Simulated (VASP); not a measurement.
# F (C2/c) in VASP: a series of runs

F is run at these levels: PBEsol; tasks: single point.

Everything below comes from runs of VASP 6.6.1. Logs are shortened: lines on timing, memory, paths and dates and some standing lists are left out, and cuts for length are marked.

## Step 1: The cell of the first run

Symmetry: C2/c, No. 15, monoclinic system. The conventional cell has a = 5.113 Å, b = 3.168 Å, c = 6.622 Å, α = 90.00°, β = 94.87°, γ = 90.00°. Within 1.9 Å of F (site symmetry 1) lie 1 F at 1.41 Å.

## Step 2: Single point, PBEsol

INCAR

```
SYSTEM = F
PREC     = Accurate       ! precision mode
ENCUT    = 600            ! plane-wave cutoff, eV
EDIFF    = 1E-6           ! SCF threshold, eV
ISMEAR   = 0              ! smearing method
SIGMA    = 0.01           ! smearing width, eV
LREAL    = .FALSE.        ! projectors in reciprocal space
LASPH    = .TRUE.         ! aspherical terms in the spheres
NELM     = 120            ! most SCF steps
ALGO     = Normal         ! electronic algorithm
ISIF     = 2              ! what is computed and relaxed
LWAVE    = .FALSE.        ! write WAVECAR
LCHARG   = .FALSE.        ! write CHGCAR
GGA      = PS             ! functional
NBANDS   = 22             ! bands
GGA_COMPAT= .FALSE.
```

KPOINTS

```
regular mesh
0
G
  4 4 1
  0 0 0
```

POSCAR

```
F
1.0
    2.5563224200     -1.5840272500      0.0000000000
    2.5563224200      1.5840272500      0.0000000000
   -0.5621106000      0.0000000000      6.5977089000
F
4
Direct
    0.5958328809      0.9153359702      0.5979554994
    0.0846640296      0.4041671190      0.9020444991
    0.4041671191      0.0846640298      0.4020445006
    0.9153359702      0.5958328809      0.0979554994
```

Potentials or basis: VASP PAW PBE potentials, release 64 (F).

The run is started by

```bash
> cat potpaw_PBE.64/F/POTCAR > POTCAR
> mpirun -np 1 vasp_std > vasp.out
```

OUTCAR:

```text
SYSTEM = F
   PREC = Accurate
   ENCUT = 600
   EDIFF = 1E-6
   ISMEAR = 0
   LREAL = .FALSE.
   LASPH = .TRUE.
   NELM = 120
   ISIF = 2
   GGA = PS

 ion  position               nearest neighbor table
   1  0.596  0.915  0.598-   3 1.41
   2  0.085  0.404  0.902-   4 1.41
   3  0.404  0.085  0.402-   1 1.41
   4  0.915  0.596  0.098-   2 1.41

  LATTYP: Found a base centered monoclinic cell.
 ALAT       =     5.1126448400
 B/A-ratio  =     0.6196508068
 C/A-ratio  =     1.2951439261
 COS(beta)  =    -0.0848903096

  Lattice vectors:

 A1 = (   2.5563224200,  -1.5840272500,   0.0000000000)
 A2 = (   2.5563224200,   1.5840272500,   0.0000000000)
 A3 = (  -0.5621106000,   0.0000000000,   6.5977089000)

Analysis of symmetry for initial positions (statically):
=====================================================================
 Subroutine PRICEL returns:
 Original cell was already a primitive cell.

 Routine SETGRP: Setting up the symmetry group for a
 base centered monoclinic supercell.

 Subroutine GETGRP returns: Found  4 space group operations
 (whereof  2 operations were pure point group operations)
 out of a pool of  4 trial point group operations.

The static configuration has the point symmetry S_2 .
 The point group associated with its full space group is C_2h.

Analysis of symmetry for dynamics (positions and initial velocities):
=====================================================================
 Subroutine PRICEL returns:
 Original cell was already a primitive cell.

 Routine SETGRP: Setting up the symmetry group for a
 base centered monoclinic supercell.

 Subroutine GETGRP returns: Found  4 space group operations
 (whereof  2 operations were pure point group operations)
 out of a pool of  4 trial point group operations.

The dynamic configuration has the point symmetry S_2 .
 The point group associated with its full space group is C_2h.

 Subroutine INISYM returns: Found  4 space group operations
 (whereof  2 operations are pure point group operations),
 and found     1 'primitive' translations

----------------------------------------------------------------------------------------

                                     Primitive cell

  volume of cell :      53.4320

  direct lattice vectors                    reciprocal lattice vectors
     2.556322420 -1.584027250  0.000000000     0.195593481 -0.315651135  0.016664144
     2.556322420  1.584027250  0.000000000     0.195593481  0.315651135  0.016664144
    -0.562110600  0.000000000  6.597708900     0.000000000  0.000000000  0.151567766

  length of vectors
     3.007312196  3.007312196  6.621610911     0.371712446  0.371712446  0.151567766

  position of ions in fractional coordinates (direct lattice)
     0.595832881  0.915335970  0.597955499
     0.084664030  0.404167119  0.902044499
     0.404167119  0.084664030  0.402044501
     0.915335970  0.595832881  0.097955499

  ion indices of the primitive-cell ions
   primitive index   ion index
                 1           1
                 2           2
                 3           3
                 4           4

----------------------------------------------------------------------------------------

 KPOINTS: regular mesh

Automatic generation of k-mesh.
 Grid dimensions read from file:
 generate k-points for:    4    4    1

 Generating k-lattice:

  Cartesian coordinates                     Fractional coordinates (reciprocal lattice)
     0.048898370 -0.078912784  0.004166036     0.250000000  0.000000000 -0.000000000
     0.048898370  0.078912784  0.004166036     0.000000000  0.250000000 -0.000000000
     0.000000000  0.000000000  0.151567766     0.000000000  0.000000000  1.000000000

  Length of vectors
     0.092928112  0.092928112  0.151567766

  Shift w.r.t. Gamma in fractional coordinates (k-lattice)
     0.000000000  0.000000000  0.000000000

 Subroutine IBZKPT returns following result:
 ===========================================

 Found      7 irreducible k-points:

 Following reciprocal coordinates:
            Coordinates               Weight
  0.000000  0.000000  0.000000      1.000000
  0.250000  0.000000  0.000000      4.000000
  0.500000  0.000000  0.000000      2.000000
  0.250000  0.250000  0.000000      2.000000
  0.500000  0.250000  0.000000      4.000000
 -0.250000  0.250000  0.000000      2.000000
  0.500000  0.500000  0.000000      1.000000
   k-points           NKPTS =      7   k-points in BZ     NKDIM =      7   number of bands    NBANDS=     22
   number of dos      NEDOS =    301   number of ions     NIONS =      4
   total plane-waves  NPLWV =  31104
   dimension x,y,z NGX =    24 NGY =   24 NGZ =   54
   dimension x,y,z NGXF=    48 NGYF=   48 NGZF=  108
   ions per type =               4
   NGX,Y,Z   is equivalent  to a cutoff of  13.27, 13.27, 13.56 a.u.
   NGXF,Y,Z  is equivalent  to a cutoff of  26.53, 26.53, 27.12 a.u.
 SYSTEM =  F
   PREC   = accura    normal or accurate (medium, high low for compatibility)
   ISTART =      0    job   : 0-new  1-cont  2-samecut
   ICHARG =      2    charge: 1-file 2-atom 10-const
   ISPIN  =      1    spin polarized calculation?
   LNONCOLLINEAR =      F non collinear calculations
   LSORBIT =      F    spin-orbit coupling
   LASPH  =      T    aspherical Exc in radial PAW
   ENCUT  =  600.0 eV  44.10 Ry    6.64 a.u.   6.01  6.01 13.23*2*pi/ulx,y,z
   NELM   =    120;   NELMIN=  2; NELMDL= -5     # of ELM steps
   EDIFF  = 0.1E-05   stopping-criterion for ELM
   LREAL  =      F    real-space projection
   EDIFFG = 0.1E-04   stopping-criterion for IOM
   NSW    =      0    number of steps for IOM
   IBRION =     -1    ionic relax: 0-MD 1-quasi-New 2-CG
   NFREE  =      0    steps in history (QN), initial steepest desc. (CG)
   ISIF   =      2    stress and relaxation
   ISYM   =      2    0-nonsym 1-usesym 2-fastsym
   POTIM  = 0.5000    time-step for ionic-motion
   TEBEG  =    0.0;   TEEND  =   0.0 temperature during run
   PSTRESS=    0.0 pullay stress
   NELECT =      28.0000    total number of electrons
   NUPDOWN=      -1.0000    fix difference up-down
   EMIN   =  10.00;   EMAX   =-10.00  energy-range for DOS
   EFERMI =   0.00;   METHOD = LEGACY
   ISMEAR =     0;   SIGMA  =   0.01  broadening in eV -4-tet -1-fermi 0-gaus
   EFERMI_NEDOS =   21; number of points for ismear=-14 and -15
   IALGO  =     38    algorithm
   IMIX   =      4    mixing-type and parameters
     AMIX     =   0.40;   BMIX     =  1.00
     AMIX_MAG =   1.60;   BMIX_MAG =  1.00
  volume/ion in A,a.u.               =      13.36        90.14
  Fermi-wavevector in a.u.,A,eV,Ry     =   1.319857  2.494169 23.701672  1.742024
  Thomas-Fermi vector in A             =   2.449725
   LORBIT       =      0    0 simple, 1 ext, 2 COOP (PROOUT), +10 PAW based schemes
   GGA     = PS    functional components
   LHFCALC =     F    Hartree Fock is set to
   AEXX    =    0.0000 exact exchange contribution
   IVDW    =     0    specifies the selected vdW correction
   LEPSILON=     F    determine dielectric tensor
   LRPA    =     F    only Hartree local field effects (RPA)
 non-spin polarized calculation
 Gauss-broadening in eV      SIGMA  =   0.01
  energy-cutoff  :      600.00
  volume of cell :       53.43
 maximum number of plane-waves:      1804
   NGX = 11   NGY = 11   NGZ = 27

 number of electron      28.0000008 magnetization

 Free energy of the ion-electron system (eV)
  ---------------------------------------------------
  ext. energy  EPLUGINS =         0.00000000
  ---------------------------------------------------
  free energy    TOTEN  =        -7.79372231 eV

  energy without entropy =       -7.79372231  energy(sigma->0) =       -7.79372231

 E-fermi :  -4.1043     XC(G=0):  -8.5794

 val. band max:       -4.2534505274   @ k =   0.0000   0.0000   0.0000
 cond. band min:      -1.6633736376   @ k =   0.0000   0.0000   0.0000
 fundamental gap:      2.5900768898
 Fermi energy:        -4.1042973497

 k-point     1 :       0.0000    0.0000    0.0000
  band No.  band energies     occupation
      1     -29.3615      2.00000
      2     -29.1662      2.00000
      3     -23.1013      2.00000
      4     -22.5359      2.00000
      5     -11.2243      2.00000
      6     -10.0980      2.00000
[... 14 lines left out ...]
     21      16.7738      0.00000
     22      18.6028      0.00000

 k-point     2 :       0.2500    0.0000    0.0000
  band No.  band energies     occupation
      1     -29.2493      2.00000
      2     -29.1095      2.00000
      3     -22.9919      2.00000
      4     -22.5937      2.00000
      5     -11.1056      2.00000
      6     -10.2715      2.00000
[... 14 lines left out ...]
     21      15.4800      0.00000
     22      16.2316      0.00000

 k-point     3 :       0.5000    0.0000    0.0000
  band No.  band energies     occupation
      1     -29.0959      2.00000
      2     -29.0901      2.00000
      3     -22.7752      2.00000
      4     -22.7621      2.00000
      5     -10.7426      2.00000
      6     -10.7246      2.00000
[... 14 lines left out ...]
     21      12.6352      0.00000
     22      13.0247      0.00000

 k-point     4 :       0.2500    0.2500    0.0000
  band No.  band energies     occupation
      1     -29.2568      2.00000
      2     -29.0856      2.00000
      3     -23.0032      2.00000
      4     -22.5106      2.00000
      5     -11.1090      2.00000
      6     -10.1326      2.00000
[... 14 lines left out ...]
     21      15.6695      0.00000
     22      15.7486      0.00000

 k-point     5 :       0.5000    0.2500    0.0000
  band No.  band energies     occupation
      1     -29.1370      2.00000
      2     -29.0329      2.00000
      3     -22.8788      2.00000
      4     -22.5841      2.00000
      5     -10.9338      2.00000
      6     -10.3526      2.00000
[... 14 lines left out ...]
     21      13.2256      0.00000
     22      14.2479      0.00000

 k-point     6 :      -0.2500    0.2500    0.0000
  band No.  band energies     occupation
      1     -29.1062      2.00000
      2     -29.0805      2.00000
      3     -22.8045      2.00000
      4     -22.7318      2.00000
      5     -10.8222      2.00000
      6     -10.6216      2.00000
[... 14 lines left out ...]
     21      14.1385      0.00000
     22      14.3909      0.00000

 k-point     7 :       0.5000    0.5000    0.0000
  band No.  band energies     occupation
      1     -29.1496      2.00000
      2     -29.0036      2.00000
      3     -22.9034      2.00000
      4     -22.4852      2.00000
      5     -10.9619      2.00000
      6     -10.1678      2.00000
[... 14 lines left out ...]
     21      13.3184      0.00000
     22      15.4791      0.00000

------------------------ aborting loop because EDIFF is reached ----------------------------------------

  FORCE on cell =-STRESS in cart. coord.  units (eV):
  Direction    XX          YY          ZZ          XY          YZ          ZX
  --------------------------------------------------------------------------------------
  -------------------------------------------------------------------------------------
  Total        0.3359968      0.2557327      0.1070404      0.0000000      0.0000000      0.0479565
  in kB       10.0749838      7.6682341      3.2096432      0.0000000      0.0000000      1.4379927
  external PRESSURE =       6.9842870 kB  Pullay stress =       0.0000000 kB

 VOLUME and BASIS-vectors are now :
 -----------------------------------------------------------------------------
  energy-cutoff  :      600.00
  volume of cell :       53.43
      direct lattice vectors                 reciprocal lattice vectors
     2.556322420 -1.584027250  0.000000000     0.195593481 -0.315651135  0.016664144
     2.556322420  1.584027250  0.000000000     0.195593481  0.315651135  0.016664144
    -0.562110600  0.000000000  6.597708900     0.000000000  0.000000000  0.151567766

 POSITION                                       TOTAL-FORCE (eV/Angst)
 -----------------------------------------------------------------------------------
      3.52692      0.50610      3.94514        -0.020350     -0.009697      0.147271
      0.74256      0.50610      5.95143         0.020350     -0.009697     -0.147271
      1.02362     -0.50610      2.65257         0.020350      0.009697     -0.147271
      3.80797     -0.50610      0.64628        -0.020350      0.009697      0.147271
 -----------------------------------------------------------------------------------
    total drift:                               -0.000000     -0.000002      0.000016

  FREE ENERGIE OF THE ION-ELECTRON SYSTEM (eV)
  ---------------------------------------------------
  free  energy   TOTEN  =        -7.7937223082 eV

  energy  without entropy=       -7.7937223082  energy(sigma->0) =       -7.79372231
```

Wall time 5.8 s (1 thread of Intel Xeon (Emerald Rapids), shared host); peak memory 0.16 GiB.

Results:

```yaml
Free_energy: -7.7937 eV
Pressure: 0.7 GPa
Largest_force: 0.149 eV/Å
Band_gap_on_the_k_mesh: 2.59 eV
```

Forces in eV/Å, atoms in the order of the input:
```
F   -0.020 -0.010  0.147
F    0.020 -0.010 -0.147
F    0.020  0.010 -0.147
F   -0.020  0.010  0.147
```

Stress tensor (GPa, compression positive):
```
1.01 0.00 0.14
0.00 0.77 0.00
0.14 0.00 0.32
```

Levels at points of the mesh, in eV from the valence-band top:
```tsv
k point	band 11	band 12	band 13	band 14	band 15	band 16	band 17	band 18
(0.00, 0.00, 0.00)	-0.50	-0.18	-0.06	0.00	2.59	3.72	9.79	12.23
(0.50, 0.00, 0.00)	-0.64	-0.59	-0.17	-0.13	3.29	3.30	14.62	14.67
(0.50, 0.50, 0.00)	-1.00	-0.66	-0.31	-0.18	2.89	3.63	14.76	15.59
```

Caveat: the k points lie up to 0.95 Å⁻¹ apart; this functional lacks dispersion, which holds the molecules together, so the pressure and a relaxed volume are unreliable; the PAW data sets were made with another functional, which shifts forces and pressure a little. A k mesh can miss the band edges.

## Step 3: Single point, PBEsol

INCAR

```
PREC = Accurate
ENCUT = 600
EDIFF = 1E-6
ISMEAR = 0
SIGMA = 0.01
LREAL = F
LASPH = T
NELM = 120
ALGO = Normal
ISIF = 2
LWAVE = F
LCHARG = T
GGA = PS
LELF = T
LVHAR = T
NBANDS = 22
GGA_COMPAT = F
```

KPOINTS

```
Automatic mesh
0
Gamma
  10 10 4
```

POSCAR is that of step 2.

Potentials or basis: VASP PAW PBE potentials, release 64 (F).

The run is started by

```bash
> cat potpaw_PBE.64/F/POTCAR > POTCAR
> mpirun -np 1 vasp_std > vasp.out
```

Run time: 72 s. Hardware: 1 thread of Intel Xeon (Emerald Rapids), shared host; peak memory 0.25 GiB.

Results (log left out):

| Property | Result |
| --- | --- |
| Free energy | -7.7622 eV |
| Pressure | 0.9 GPa |
| Largest force | 0.057 eV/Å |
| Band gap on the k mesh | 2.59 eV |

Forces in eV/Å, atoms in the order of the input:
```
F   -0.005 -0.011  0.056
F    0.005 -0.011 -0.056
F    0.005  0.011 -0.056
F   -0.005  0.011  0.056
```

Stress tensor (GPa, compression positive):
```
1.07 0.00 0.10
0.00 0.97 0.00
0.10 0.00 0.53
```

Levels at points of the mesh, in eV from the valence-band top:
| k point | band 12 | band 13 | band 14 | band 15 | band 16 | band 17 |
| --- | --- | --- | --- | --- | --- | --- |
| (0.00, 0.00, 0.00) | -0.18 | -0.06 | 0.00 | 2.59 | 3.71 | 9.78 |
| (0.50, 0.00, 0.00) | -0.59 | -0.17 | -0.13 | 3.28 | 3.30 | 14.62 |
| (0.50, 0.50, 0.00) | -0.65 | -0.31 | -0.17 | 2.89 | 3.62 | 14.75 |
| (0.00, 0.00, 0.50) | -0.37 | -0.03 | -0.03 | 3.14 | 3.14 | 10.69 |
| (0.50, 0.00, 0.50) | -0.49 | -0.16 | -0.05 | 3.20 | 3.26 | 14.85 |
| (0.50, 0.50, 0.50) | -0.62 | -0.45 | -0.45 | 3.26 | 3.26 | 15.12 |

Caveat: this functional lacks dispersion, which holds the molecules together, so the pressure and a relaxed volume are unreliable; the PAW data sets were made with another functional, which shifts forces and pressure a little. A k mesh can miss the band edges.
